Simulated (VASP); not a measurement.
# CuO (C2/c) in VASP: single point with PBE

Aim: the single point of CuO with PBE.

All numbers are computed with VASP 6.6.1; they aren't measurements. Logs are shortened: lines on timing, memory, paths and dates and some standing lists are left out, and cuts for length are marked.

**1. The cell of the first run**

Symmetry: C2/c, No. 15, monoclinic system. The conventional cell has a = 4.383 Å, b = 4.373 Å, c = 5.153 Å, α = 90.00°, β = 90.45°, γ = 90.00°. Cu (site symmetry -1) has 4 O at 2.01 to 2.02 Å within 2.7 Å. Within 2.7 Å of O (site symmetry 2) lie 4 Cu at 2.01 to 2.02 Å and 2 O at 2.58 Å.

**2. Single point, PBE (strain +0.050 along x and y, +0.000 along z)**

Input file INCAR:

```
PREC = Accurate
ENCUT = 520
EDIFF = 1E-6
ISMEAR = 0
SIGMA = 0.15
LREAL = F
LASPH = T
NELM = 100
ALGO = Normal
ISIF = 2
LWAVE = F
LCHARG = T
GGA = PE
LELF = T
LVHAR = T
NBANDS = 25
```

Input file KPOINTS:

```
regular mesh
0
Gamma
  16 16 10
```

Input file POSCAR:

```
CuO
1.0
    2.1854908135     -2.1865399283      0.1629652982
    2.1854908135      2.1865399283      0.1629652982
   -0.4237088622      0.0000000000      5.1352739038
Cu O
2 2
Direct
    0.0000000000      0.5000000000      0.0000000000
    0.5000000000      0.0000000000      0.5000000000
    0.5000828497      0.4999171503      0.2500000000
    0.4999171503      0.5000828497      0.7500000000
```

Potentials or basis: VASP PAW PBE potentials, release 64 (Cu, O).

On the command line:

```console
$ cat potpaw_PBE.64/Cu/POTCAR potpaw_PBE.64/O/POTCAR > POTCAR
$ mpirun -np 1 vasp_std > vasp.out
```

OUTCAR:

```text
PREC = Accurate
   ENCUT = 520
   EDIFF = 1E-6
   ISMEAR = 0
   LREAL = F
   LASPH = T
   NELM = 100
   ISIF = 2
   GGA = PE

 ion  position               nearest neighbor table
   1  0.000  0.500  0.000-   3 2.01   4 2.01   4 2.02   3 2.02
   2  0.500  0.000  0.500-   4 2.01   3 2.01   4 2.02   3 2.02
   3  0.500  0.500  0.250-   2 2.01   1 2.01   2 2.02   1 2.02
   4  0.500  0.500  0.750-   1 2.01   2 2.01   2 2.02   1 2.02

  LATTYP: Found a base centered monoclinic cell.
 ALAT       =     4.3831166009
 B/A-ratio  =     0.9977101352
 C/A-ratio  =     1.1755845728
 COS(beta)  =    -0.0078937717

  Lattice vectors:

 A1 = (   2.1854908135,  -2.1865399283,   0.1629652982)
 A2 = (   2.1854908135,   2.1865399283,   0.1629652982)
 A3 = (  -0.4237088622,   0.0000000000,   5.1352739038)

Analysis of symmetry for initial positions (statically):
=====================================================================
 Subroutine PRICEL returns:
 Original cell was already a primitive cell.

 Routine SETGRP: Setting up the symmetry group for a
 base centered monoclinic supercell.

 Subroutine GETGRP returns: Found  4 space group operations
 (whereof  2 operations were pure point group operations)
 out of a pool of  4 trial point group operations.

The static configuration has the point symmetry S_2 .
 The point group associated with its full space group is C_2h.

Analysis of symmetry for dynamics (positions and initial velocities):
=====================================================================
 Subroutine PRICEL returns:
 Original cell was already a primitive cell.

 Routine SETGRP: Setting up the symmetry group for a
 base centered monoclinic supercell.

 Subroutine GETGRP returns: Found  4 space group operations
 (whereof  2 operations were pure point group operations)
 out of a pool of  4 trial point group operations.

The dynamic configuration has the point symmetry S_2 .
 The point group associated with its full space group is C_2h.

 Subroutine INISYM returns: Found  4 space group operations
 (whereof  2 operations are pure point group operations),
 and found     1 'primitive' translations

----------------------------------------------------------------------------------------

                                     Primitive cell

  volume of cell :      49.3814

  direct lattice vectors                    reciprocal lattice vectors
     2.185490813 -2.186539928  0.162965298     0.227382595 -0.228671790  0.018761223
     2.185490813  2.186539928  0.162965298     0.227382595  0.228671790  0.018761223
    -0.423708862  0.000000000  5.135273904    -0.014431741  0.000000000  0.193540824

  length of vectors
     3.095784980  3.095784980  5.152724257     0.323025720  0.323025720  0.194078143

  position of ions in fractional coordinates (direct lattice)
     0.000000000  0.500000000  0.000000000
     0.500000000  0.000000000  0.500000000
     0.500082850  0.499917150  0.250000000
     0.499917150  0.500082850  0.750000000

  ion indices of the primitive-cell ions
   primitive index   ion index
                 1           1
                 2           2
                 3           3
                 4           4

----------------------------------------------------------------------------------------

 KPOINTS: regular mesh

Automatic generation of k-mesh.
 Grid dimensions read from file:
 generate k-points for:   16   16   10

 Generating k-lattice:

  Cartesian coordinates                     Fractional coordinates (reciprocal lattice)
     0.014211412 -0.014291987  0.001172576     0.062500000  0.000000000  0.000000000
     0.014211412  0.014291987  0.001172576     0.000000000  0.062500000  0.000000000
    -0.001443174  0.000000000  0.019354082     0.000000000  0.000000000  0.100000000

  Length of vectors
     0.020189107  0.020189107  0.019407814

  Shift w.r.t. Gamma in fractional coordinates (k-lattice)
     0.000000000  0.000000000  0.000000000

 Subroutine IBZKPT returns following result:
 ===========================================

 Found    690 irreducible k-points:

 Following reciprocal coordinates:
            Coordinates               Weight
  0.000000  0.000000  0.000000      1.000000
  0.062500 -0.000000 -0.000000      4.000000
  0.125000 -0.000000 -0.000000      4.000000
  0.187500 -0.000000  0.000000      4.000000
  0.250000 -0.000000 -0.000000      4.000000
  0.312500 -0.000000 -0.000000      4.000000
[... 16 lines left out ...]
 -0.125000  0.062500  0.000000      4.000000
 -0.062500  0.062500  0.000000      2.000000
 [... further k-points ...]
   k-points           NKPTS =    690   k-points in BZ     NKDIM =    690   number of bands    NBANDS=     25
   number of dos      NEDOS =    301   number of ions     NIONS =      4
   total plane-waves  NPLWV =  23040
   dimension x,y,z NGX =    24 NGY =   24 NGZ =   40
   dimension x,y,z NGXF=    48 NGYF=   48 NGZF=   80
   ions per type =               2   2
   NGX,Y,Z   is equivalent  to a cutoff of  12.89, 12.89, 12.91 a.u.
   NGXF,Y,Z  is equivalent  to a cutoff of  25.78, 25.78, 25.81 a.u.
 SYSTEM =  unknown system
   PREC   = accura    normal or accurate (medium, high low for compatibility)
   ISTART =      0    job   : 0-new  1-cont  2-samecut
   ICHARG =      2    charge: 1-file 2-atom 10-const
   ISPIN  =      1    spin polarized calculation?
   LNONCOLLINEAR =      F non collinear calculations
   LSORBIT =      F    spin-orbit coupling
   LASPH  =      T    aspherical Exc in radial PAW
   ENCUT  =  520.0 eV  38.22 Ry    6.18 a.u.   5.76  5.76  9.58*2*pi/ulx,y,z
   NELM   =    100;   NELMIN=  2; NELMDL= -5     # of ELM steps
   EDIFF  = 0.1E-05   stopping-criterion for ELM
   LREAL  =      F    real-space projection
   EDIFFG = 0.1E-04   stopping-criterion for IOM
   NSW    =      0    number of steps for IOM
   IBRION =     -1    ionic relax: 0-MD 1-quasi-New 2-CG
   NFREE  =      0    steps in history (QN), initial steepest desc. (CG)
   ISIF   =      2    stress and relaxation
   ISYM   =      2    0-nonsym 1-usesym 2-fastsym
   POTIM  = 0.5000    time-step for ionic-motion
   TEBEG  =    0.0;   TEEND  =   0.0 temperature during run
   PSTRESS=    0.0 pullay stress
   NELECT =      34.0000    total number of electrons
   NUPDOWN=      -1.0000    fix difference up-down
   EMIN   =  10.00;   EMAX   =-10.00  energy-range for DOS
   EFERMI =   0.00;   METHOD = LEGACY
   ISMEAR =     0;   SIGMA  =   0.15  broadening in eV -4-tet -1-fermi 0-gaus
   EFERMI_NEDOS =   21; number of points for ismear=-14 and -15
   IALGO  =     38    algorithm
   IMIX   =      4    mixing-type and parameters
     AMIX     =   0.40;   BMIX     =  1.00
     AMIX_MAG =   1.60;   BMIX_MAG =  1.00
  volume/ion in A,a.u.               =      12.35        83.31
  Fermi-wavevector in a.u.,A,eV,Ry     =   1.445595  2.731778 28.432692  2.089744
  Thomas-Fermi vector in A             =   2.563759
   LORBIT       =      0    0 simple, 1 ext, 2 COOP (PROOUT), +10 PAW based schemes
   GGA     = PE    functional components
   LHFCALC =     F    Hartree Fock is set to
   AEXX    =    0.0000 exact exchange contribution
   IVDW    =     0    specifies the selected vdW correction
   LEPSILON=     F    determine dielectric tensor
   LRPA    =     F    only Hartree local field effects (RPA)
 non-spin polarized calculation
 Gauss-broadening in eV      SIGMA  =   0.15
  energy-cutoff  :      520.00
  volume of cell :       49.38
 maximum number of plane-waves:      1352
   NGX = 11   NGY = 11   NGZ = 19

 number of electron      33.9999958 magnetization

 Free energy of the ion-electron system (eV)
  ---------------------------------------------------
  ext. energy  EPLUGINS =         0.00000000
  ---------------------------------------------------
  free energy    TOTEN  =       -19.58961998 eV

  energy without entropy =      -19.56520080  energy(sigma->0) =      -19.57741039

 E-fermi :   3.6640     XC(G=0): -10.7130

 val. band max:        3.6633873735   @ k =   0.3125   0.0625   0.1000
 cond. band min:       3.6657458123   @ k =  -0.3125   0.0625   0.1000
 fundamental gap:      0.0023584388
 Fermi energy:         3.6640475885

 k-point     1 :       0.0000    0.0000    0.0000
  band No.  band energies     occupation
      1     -15.3650      2.00000
      2     -14.1513      2.00000
      3      -3.5034      2.00000
      4      -1.2212      2.00000
      5      -1.2167      2.00000
      6       0.4261      2.00000
[... 17 lines left out ...]
     24      17.2462      0.00000
     25      17.6584      0.00000

 k-point     2 :       0.0625   -0.0000   -0.0000
  band No.  band energies     occupation
      1     -15.3498      2.00000
      2     -14.1474      2.00000
      3      -3.4731      2.00000
      4      -1.2252      2.00000
      5      -1.2101      2.00000
      6       0.0989      2.00000
[... 17 lines left out ...]
     24      17.2732      0.00000
     25      17.6713      0.00000

 k-point     3 :       0.1250   -0.0000   -0.0000
  band No.  band energies     occupation
      1     -15.3061      2.00000
      2     -14.1363      2.00000
      3      -3.3855      2.00000
      4      -1.2385      2.00000
      5      -1.1859      2.00000
      6      -0.3900      2.00000
[... 17 lines left out ...]
     24      17.3561      0.00000
     25      17.6753      0.00000

 k-point     4 :       0.1875   -0.0000    0.0000
  band No.  band energies     occupation
      1     -15.2395      2.00000
      2     -14.1197      2.00000
      3      -3.2500      2.00000
      4      -1.2488      2.00000
      5      -1.1487      2.00000
      6      -0.9324      2.00000
[... 17 lines left out ...]
     24      17.4013      0.00000
     25      17.5891      0.00000

 k-point     5 :       0.2500   -0.0000   -0.0000
  band No.  band energies     occupation
      1     -15.1591      2.00000
      2     -14.0999      2.00000
      3      -3.0831      2.00000
      4      -1.4616      2.00000
      5      -1.2430      2.00000
      6      -1.1039      2.00000
[... 17 lines left out ...]
     24      17.3115      0.00000
     25      17.3580      0.00000

 k-point     6 :       0.3125   -0.0000   -0.0000
  band No.  band energies     occupation
      1     -15.0762      2.00000
      2     -14.0800      2.00000
      3      -2.9073      2.00000
      4      -1.9251      2.00000
      5      -1.2133      2.00000
      6      -1.0581      2.00000
[... 17 lines left out ...]
     24      16.8259      0.00000
     25      17.2374      0.00000
[... 393 lines left out ...]
 k-point    21 :      -0.2500    0.0625    0.0000
  band No.  band energies     occupation
      1     -15.1444      2.00000
      2     -14.0965      2.00000
      3      -3.0519      2.00000
      4      -1.4549      2.00000
      5      -1.2346      2.00000
      6      -1.1039      2.00000
[... 17 lines left out ...]
     24      16.7301      0.00000
     25      17.3831      0.00000

 k-point    22 :      -0.1875    0.0625   -0.0000
  band No.  band energies     occupation
      1     -15.2247      2.00000
      2     -14.1161      2.00000
      3      -3.2193      2.00000
      4      -1.2422      2.00000
      5      -1.1496      2.00000
      6      -0.9321      2.00000
[... 17 lines left out ...]
     24      16.7472      0.00000
     25      17.6266      0.00000

 k-point    23 :      -0.1250    0.0625    0.0000
  band No.  band energies     occupation
      1     -15.2911      2.00000
      2     -14.1326      2.00000
      3      -3.3550      2.00000
      4      -1.2333      2.00000
      5      -1.1872      2.00000
      6      -0.4034      2.00000
[... 17 lines left out ...]
     24      16.9862      0.00000
     25      17.6663      0.00000

 k-point    24 :      -0.0625    0.0625    0.0000
  band No.  band energies     occupation
      1     -15.3346      2.00000
      2     -14.1435      2.00000
      3      -3.4428      2.00000
      4      -1.2240      2.00000
      5      -1.2086      2.00000
      6       0.0146      2.00000
[... 17 lines left out ...]
     24      17.5202      0.00000
     25      17.5529      0.00000

 [... further k-points ...]

------------------------ aborting loop because EDIFF is reached ----------------------------------------

  FORCE on cell =-STRESS in cart. coord.  units (eV):
  Direction    XX          YY          ZZ          XY          YZ          ZX
  --------------------------------------------------------------------------------------
  -------------------------------------------------------------------------------------
  Total       -3.3344308     -3.3070475     -2.5126770      0.0000000      0.0000000      0.0088586
  in kB     -108.1853581   -107.2969090    -81.5236170      0.0000000      0.0000000      0.2874181
  external PRESSURE =     -99.0019614 kB  Pullay stress =       0.0000000 kB

 VOLUME and BASIS-vectors are now :
 -----------------------------------------------------------------------------
  energy-cutoff  :      520.00
  volume of cell :       49.38
      direct lattice vectors                 reciprocal lattice vectors
     2.185490813 -2.186539928  0.162965298     0.227382595 -0.228671790  0.018761223
     2.185490813  2.186539928  0.162965298     0.227382595  0.228671790  0.018761223
    -0.423708862  0.000000000  5.135273904    -0.014431741  0.000000000  0.193540824

 POSITION                                       TOTAL-FORCE (eV/Angst)
 -----------------------------------------------------------------------------------
      1.09275      1.09327      0.08148        -0.000000     -0.000000     -0.000000
      0.88089     -1.09327      2.64912        -0.000000     -0.000000     -0.000000
      2.07956     -0.00036      1.44678         0.000000     -0.017530      0.000000
      1.86771      0.00036      4.01442         0.000000      0.017530     -0.000000
 -----------------------------------------------------------------------------------
    total drift:                                0.000000      0.000000     -0.000000

  FREE ENERGIE OF THE ION-ELECTRON SYSTEM (eV)
  ---------------------------------------------------
  free  energy   TOTEN  =       -19.5896199792 eV

  energy  without entropy=      -19.5652008039  energy(sigma->0) =      -19.57741039
```

It took 8.2 min on 1 thread of Intel Xeon Platinum 8259CL at 2.50GHz (Skylake/Cascade Lake), shared host; peak memory 0.73 GiB.

Results:

| Property | Result |
| --- | --- |
| Free energy | -19.5896 eV |
| Pressure | -9.9 GPa |
| Largest force | 0.018 eV/Å |
| Band gap on the k mesh | zero (bands 17 and 18 overlap by 1.23 eV) |

Forces in eV/Å, atoms in the order of the input:
```
Cu   0.000  0.000  0.000
Cu   0.000  0.000  0.000
O    0.000 -0.018  0.000
O    0.000  0.018  0.000
```

Stress tensor (GPa, compression positive):
```
-10.82   0.00   0.03
  0.00 -10.73   0.00
  0.03   0.00  -8.15
```

Levels at points of the mesh, in eV from the Fermi level:
| k point | band 13 | band 14 | band 15 | band 16 | band 17 | band 18 | band 19 | band 20 | band 21 | band 22 |
| --- | --- | --- | --- | --- | --- | --- | --- | --- | --- | --- |
| (0.00, 0.00, 0.00) | -2.14 | -2.06 | -1.77 | -1.59 | 0.63 | 0.63 | 1.14 | 5.90 | 6.95 | 12.22 |
| (0.50, 0.00, 0.00) | -2.14 | -1.67 | -1.44 | -1.37 | 0.20 | 0.46 | 4.15 | 5.40 | 5.84 | 10.35 |
| (0.50, 0.50, 0.00) | -2.19 | -2.10 | -1.58 | -1.16 | -1.16 | 0.97 | 2.29 | 7.32 | 9.06 | 9.08 |
| (0.00, 0.00, 0.50) | -1.96 | -1.96 | -1.45 | -1.45 | 0.13 | 0.13 | 3.16 | 3.16 | 11.33 | 11.33 |
| (0.50, 0.00, 0.50) | -2.18 | -2.09 | -1.83 | -1.69 | -0.29 | 0.62 | 4.44 | 5.52 | 7.67 | 7.89 |
| (0.50, 0.50, 0.50) | -1.62 | -1.62 | -1.36 | -1.36 | -0.60 | -0.60 | 4.10 | 4.10 | 9.36 | 9.36 |

Caveat: the cell differs from its parent crystal (strain +0.050 along x and y, +0.000 along z); the cell stands under tension; semilocal functionals often make such compounds metallic where correlation or magnetic order opens a gap, which also shifts bond lengths.
